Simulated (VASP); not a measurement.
Crystal: Ge.

```
Ge
1.0
     0.00000    2.82891    2.82891
     2.82891    0.00000    2.82891
     2.82891    2.82891    0.00000
Ge
2
Direct
  0.75000 0.75000 0.75000
  0.50000 0.50000 0.50000
```

Base run:

| Item | Value |
| --- | --- |
| Program | VASP 6.6.1 |
| Functional | PBE0 |
| Potentials or basis | VASP PAW PBE potentials, release 64 (Ge_d) |
| Cutoff | 520 eV |
| k mesh | 5 × 5 × 5 |
| Occupations | fermi-dirac, width 0.05 eV |
| Spin | no spin polarisation |

Its results: band gap on the k mesh 1.56 eV; pressure 0.7 GPa.

Question: The run is repeated on the same cell with these changes: functional from PBE0 to HSE06; further incar settings from ALGO = Normal; EDIFF = 1e-07; NBANDS = 21 to ALGO = Normal; EDIFF = 1e-06; NBANDS = 21. What comes out?

Answer: Band gap on the k mesh 0.91 eV; pressure 1.0 GPa.

Caveats: the PAW data sets were made with another functional, which shifts forces and pressure a little; an odd mesh through Γ misses points on the zone boundary, where band edges can lie.

Wall time of the runs with 2 atoms in the input: HSE06 single point, 22 min; PBE0 single point, 28 min. They ran on one MPI rank of Intel Xeon 6975P-C (Granite Rapids). Launch command: `mpirun -np 1 vasp_std > vasp.out`. The times give a sense of scale, and aren't a controlled comparison. The hosts were shared with other jobs.
